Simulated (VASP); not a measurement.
# GaAs (F-43m) in VASP: vibrations by perturbation theory with LDA

Aim: the vibrations by perturbation theory of GaAs with LDA.

Program: VASP 6.6.1. These are calculated values, not measurements. Logs are shortened: lines on timing, memory, paths and dates and some standing lists are left out, and cuts for length are marked.

## 1. The cell of the first run

It takes space group F-43m (No. 216, cubic). Conventional cell: a = 5.603 Å, b = 5.603 Å, c = 5.603 Å, α = 90.00°, β = 90.00°, γ = 90.00°. Within 3.2 Å of Ga (site symmetry -43m) lie 4 As at 2.43 Å. As (site symmetry -43m) has 4 Ga at 2.43 Å within 3.2 Å.

## 2. Vibrations by perturbation theory, LDA

Input file INCAR:

```
SYSTEM = GaAs
PREC = Accurate ; ENCUT = 510
EDIFF = 1E-8 ; ISMEAR = 0
SIGMA = 0.01 ; LREAL = .FALSE.
LASPH = .TRUE. ; NELM = 120
ALGO = Normal ; ISIF = 2
LWAVE = .FALSE. ; LCHARG = .FALSE.
NBANDS = 21 ; IBRION = 8
NSW = 1 ; LEPSILON = .TRUE.
GGA_COMPAT = .FALSE.
```

Input file KPOINTS:

```
Automatic mesh
0
G
  12 12 12
  0 0 0
```

Input file POSCAR:

```
GaAs
1.0
    0.0000000000      2.8015691422      2.8015691422
    2.8015691422      0.0000000000      2.8015691422
    2.8015691422      2.8015691422      0.0000000000
Ga As
1 1
Direct
    0.0000000000      0.0000000000      0.0000000000
    0.7500000000      0.7500000000      0.7500000000
```

Potentials or basis: VASP PAW LDA potentials, release 64 (Ga_d, As_d).

On the command line:

```console
$ cat potpaw_LDA.64/Ga_d/POTCAR potpaw_LDA.64/As_d/POTCAR > POTCAR
$ mpirun -np 1 vasp_std > vasp.out
```

OUTCAR:

```text
SYSTEM = GaAs
   PREC = Accurate
   ENCUT = 510
   EDIFF = 1E-8
   ISMEAR = 0
   LREAL = .FALSE.
   LASPH = .TRUE.
   NELM = 120
   ISIF = 2
   IBRION = 8
   NSW = 1
   LEPSILON = .TRUE.

 ion  position               nearest neighbor table
   1  0.000  0.000  0.000-   2 2.43   2 2.43   2 2.43   2 2.43
   2  0.750  0.750  0.750-   1 2.43   1 2.43   1 2.43   1 2.43

  LATTYP: Found a face centered cubic cell.
 ALAT       =     5.6031382844

  Lattice vectors:

 A1 = (   0.0000000000,   2.8015691422,   2.8015691422)
 A2 = (   2.8015691422,   0.0000000000,   2.8015691422)
 A3 = (   2.8015691422,   2.8015691422,   0.0000000000)

Analysis of symmetry for initial positions (statically):
=====================================================================
 Subroutine PRICEL returns:
 Original cell was already a primitive cell.

 Routine SETGRP: Setting up the symmetry group for a
 face centered cubic supercell.

 Subroutine GETGRP returns: Found 24 space group operations
 (whereof 24 operations were pure point group operations)
 out of a pool of 48 trial point group operations.

The static configuration has the point symmetry T_d .

Analysis of symmetry for dynamics (positions and initial velocities):
=====================================================================
 Subroutine PRICEL returns:
 Original cell was already a primitive cell.

 Routine SETGRP: Setting up the symmetry group for a
 face centered cubic supercell.

 Subroutine GETGRP returns: Found 24 space group operations
 (whereof 24 operations were pure point group operations)
 out of a pool of 48 trial point group operations.

The dynamic configuration has the point symmetry T_d .

 Subroutine INISYM returns: Found 24 space group operations
 (whereof 24 operations are pure point group operations),
 and found     1 'primitive' translations

----------------------------------------------------------------------------------------

                                     Primitive cell

  volume of cell :      43.9779

  direct lattice vectors                    reciprocal lattice vectors
     0.000000000  2.801569142  2.801569142    -0.178471412  0.178471412  0.178471412
     2.801569142  0.000000000  2.801569142     0.178471412 -0.178471412  0.178471412
     2.801569142  2.801569142  0.000000000     0.178471412  0.178471412 -0.178471412

  length of vectors
     3.962017077  3.962017077  3.962017077     0.309121553  0.309121553  0.309121553

  position of ions in fractional coordinates (direct lattice)
     0.000000000  0.000000000  0.000000000
     0.750000000  0.750000000  0.750000000

  ion indices of the primitive-cell ions
   primitive index   ion index
                 1           1
                 2           2

----------------------------------------------------------------------------------------

 KPOINTS: Automatic mesh

Automatic generation of k-mesh.
 Grid dimensions read from file:
 generate k-points for:   12   12   12

 Generating k-lattice:

  Cartesian coordinates                     Fractional coordinates (reciprocal lattice)
    -0.014872618  0.014872618  0.014872618     0.083333333  0.000000000  0.000000000
     0.014872618 -0.014872618  0.014872618     0.000000000  0.083333333  0.000000000
     0.014872618  0.014872618 -0.014872618     0.000000000  0.000000000  0.083333333

  Length of vectors
     0.025760129  0.025760129  0.025760129

  Shift w.r.t. Gamma in fractional coordinates (k-lattice)
     0.000000000  0.000000000  0.000000000

 Subroutine IBZKPT returns following result:
 ===========================================

 Found     72 irreducible k-points:

[... 683 lines left out ...]
  energy-cutoff  :      510.00
  volume of cell :       43.98
      direct lattice vectors                 reciprocal lattice vectors
     0.000000000  2.801569142  2.801569142    -0.178471412  0.178471412  0.178471412
     2.801569142  0.000000000  2.801569142     0.178471412 -0.178471412  0.178471412
     2.801569142  2.801569142  0.000000000     0.178471412  0.178471412 -0.178471412

 POSITION                                       TOTAL-FORCE (eV/Angst)
 -----------------------------------------------------------------------------------
      0.00000      0.00000      0.00000        -0.000000     -0.000000     -0.000000
      4.20235      4.20235      4.20235         0.000000      0.000000      0.000000
 -----------------------------------------------------------------------------------
    total drift:                                0.000001      0.000001      0.000001

  FREE ENERGIE OF THE ION-ELECTRON SYSTEM (eV)
  ---------------------------------------------------
  free  energy   TOTEN  =        -9.6452752098 eV

  energy  without entropy=       -9.6452752098  energy(sigma->0) =       -9.64527521

 HEAD OF MICROSCOPIC STATIC DIELECTRIC TENSOR (INDEPENDENT PARTICLE, excluding Hartree and local field effects)
 ------------------------------------------------------
          18.552990     0.000000     0.000000
          -0.000000    18.552990     0.000000
          -0.000000    -0.000000    18.552990
 ------------------------------------------------------

 Free energy of the ion-electron system (eV)
  ---------------------------------------------------
  ---------------------------------------------------
  free energy    TOTEN  =        -2.13280275 eV

  energy without entropy =       -2.13280275

------------------------ aborting loop because EDIFF is reached ----------------------------------------

--------------------------------------- Ionic step        2  -------------------------------------------

------------------------ aborting loop because EDIFF is reached ----------------------------------------

--------------------------------------- Ionic step        3  -------------------------------------------

------------------------ aborting loop because EDIFF is reached ----------------------------------------

 PIEZOELECTRIC TENSOR FIELD DIRECTION 3  (e Angst)
 -----------------------------------------------------------------------------
    -0.00091  2.78454  0.00000           (  0.00000  0.00998  0.00000)
     2.78454 -0.00091  0.00000           (  0.00998  0.00000  0.00000)
     0.00000  0.00000 -0.00039           (  0.00000  0.00000  0.00000)

 PIEZOELECTRIC TENSOR FIELD DIRECTION 3  (C/m^2)
 -----------------------------------------------------------------------------
    -0.00033  1.01445  0.00000
     1.01445 -0.00033  0.00000
     0.00000  0.00000 -0.00014

--------------------------------------- Ionic step        4  -------------------------------------------

------------------------ aborting loop because EDIFF is reached ----------------------------------------

[... ionic steps 5 to 6 ...]

--------------------------------------- Ionic step        7  -------------------------------------------

 Free energy of the ion-electron system (eV)
  ---------------------------------------------------
  ---------------------------------------------------
  free energy    TOTEN  =        -0.11606911 eV

  energy without entropy =       -0.11606911

------------------------ aborting loop because EDIFF is reached ----------------------------------------

 INTERNAL STRAIN TENSOR  FOR ION    2  DIRECTION 1   (eV/Angst):
 -----------------------------------------------------------------------------
    -0.00582  0.00000  0.00000
     0.00000  0.00505  6.80435
     0.00000  6.80435  0.00505

 MACROSCOPIC STATIC DIELECTRIC TENSOR (including local field effects in DFT)
 ------------------------------------------------------
          17.807802     0.000000     0.000000
          -0.000000    17.807802     0.000000
           0.000000     0.000000    17.807802
 ------------------------------------------------------

 PIEZOELECTRIC TENSOR (including local field effects)  for field in x, y, z        (e  Angst)
          XX          YY          ZZ          XY          YZ          ZX
  --------------------------------------------------------------------------------
  x     0.00000    -0.00000    -0.00000     0.00000     2.79096     0.00000
  y    -0.00000     0.00000    -0.00000     0.00000     0.00000     2.79096
  z    -0.00000    -0.00000    -0.00000     2.79096     0.00000     0.00000

 PIEZOELECTRIC TENSOR (including local field effects)  for field in x, y, z        (C/m^2)
          XX          YY          ZZ          XY          YZ          ZX
  --------------------------------------------------------------------------------
  x     0.00000    -0.00000    -0.00000     0.00000     1.01679     0.00000
  y    -0.00000     0.00000    -0.00000     0.00000     0.00000     1.01679
  z    -0.00000    -0.00000    -0.00000     1.01679     0.00000     0.00000

 BORN EFFECTIVE CHARGES (including local field effects) (in |e|, cummulative output)
 ---------------------------------------------------------------------------------
 ion    1
    1     2.09663     0.00000     0.00000
    2    -0.00000     2.09663     0.00000
    3     0.00000     0.00000     2.09663
 ion    2
    1    -2.09663    -0.00000     0.00000
    2     0.00000    -2.09663    -0.00000
    3    -0.00000     0.00000    -2.09663

 INTERNAL STRAIN TENSOR FOR ION    2 for displacements in x,y,z  (eV/Angst):
          X           Y           Z          XY          YZ          ZX
  --------------------------------------------------------------------------------
  x    -0.00000     0.00000     0.00000     0.00000     6.80435     0.00000
  y     0.00000     0.00000     0.00000     0.00000     0.00000     6.80435
  z     0.00000     0.00000    -0.00000     6.80435     0.00000     0.00000

 SECOND DERIVATIVES (NOT SYMMETRIZED)
 ------------------------------------
               1X          1Y          1Z          2X          2Y          2Z
  1X    -9.732846    0.000000    0.000000    9.732846    0.000000    0.000000
  1Y     0.000000   -9.732846    0.000000    0.000000    9.732846    0.000000
  1Z     0.000000    0.000000   -9.732846    0.000000    0.000000    9.732846
  2X    10.206987    0.000000    0.000000  -10.206987    0.000000    0.000000
  2Y     0.000000   10.206987    0.000000    0.000000  -10.206987    0.000000
  2Z     0.000000    0.000000   10.206987    0.000000    0.000000  -10.206987

 Eigenvectors and eigenvalues of the dynamical matrix
 ----------------------------------------------------

   1 f  =    8.211084 THz    51.591764 2PiTHz  273.892291 cm-1    33.958301 meV
             X         Y         Z           dx          dy          dz
      0.000000  0.000000  0.000000     0.711397    0.000000    0.000000
      4.202354  4.202354  4.202354    -0.702790    0.000000    0.000000
[... 21 lines left out ...]
   6 f/i=    0.097631 THz     0.613431 2PiTHz    3.256603 cm-1     0.403767 meV
             X         Y         Z           dx          dy          dz
      0.000000  0.000000  0.000000     0.090466   -0.181507   -0.672893
      4.202354  4.202354  4.202354     0.091574   -0.183730   -0.681134

--------------------------------------------------------------------------------------------------------

 MACROSCOPIC STATIC DIELECTRIC TENSOR IONIC CONTRIBUTION
 ------------------------------------------------------
           1.813689    -0.000000    -0.000000
          -0.000000     1.813689    -0.000000
          -0.000000    -0.000000     1.813689
 ------------------------------------------------------

 ELASTIC MODULI CONTR FROM IONIC RELAXATION (kBar)
 Direction    XX          YY          ZZ          XY          YZ          ZX
 --------------------------------------------------------------------------------
 XX          -0.0000     -0.0000      0.0000     -0.0000      0.0000     -0.0000
 YY          -0.0000     -0.0000     -0.0000      0.0000      0.0000     -0.0000
 ZZ           0.0000     -0.0000     -0.0000      0.0000     -0.0000     -0.0000
 XY          -0.0000      0.0000      0.0000   -166.7304      0.0000      0.0000
 YZ           0.0000      0.0000     -0.0000      0.0000   -166.7304      0.0000
 ZX          -0.0000     -0.0000     -0.0000      0.0000      0.0000   -166.7304
 --------------------------------------------------------------------------------

 PIEZOELECTRIC TENSOR IONIC CONTR  for field in x, y, z        (C/m^2)
          XX          YY          ZZ          XY          YZ          ZX
  --------------------------------------------------------------------------------
  x     0.00000     0.00000    -0.00000     0.00000    -0.51744     0.00000
  y    -0.00000    -0.00000    -0.00000     0.00000     0.00000    -0.51744
  z    -0.00000     0.00000     0.00000    -0.51744     0.00000     0.00000
```

Run time: 73 min. Hardware: 1 thread of Intel Xeon Platinum 8259CL at 2.50GHz (Skylake/Cascade Lake), shared host; peak memory 0.64 GiB.

What came out:

```yaml
Electronic_dielectric_tensor_diagonal: 17.81
Born_charges_mean_of_the_diagonal: Ga +2.10; As -2.10 e
Highest_phonon_frequency_at_Γ_LO-TO_splitting_left_out: 274 cm⁻¹
```

Phonon frequencies in cm⁻¹ (negative: imaginary):
```tsv
q point	frequencies
(0.000, 0.000, 0.000)	-3 -3 -3 274 274 274
```

Electronic dielectric tensor:
```
17.81  0.00  0.00
 0.00 17.81  0.00
 0.00  0.00 17.81
```

Born effective charge tensors (e):
atom 1, Ga
```
2.10 0.00 0.00
0.00 2.10 0.00
0.00 0.00 2.10
```
atom 2, As
```
-2.10  0.00  0.00
 0.00 -2.10  0.00
 0.00  0.00 -2.10
```
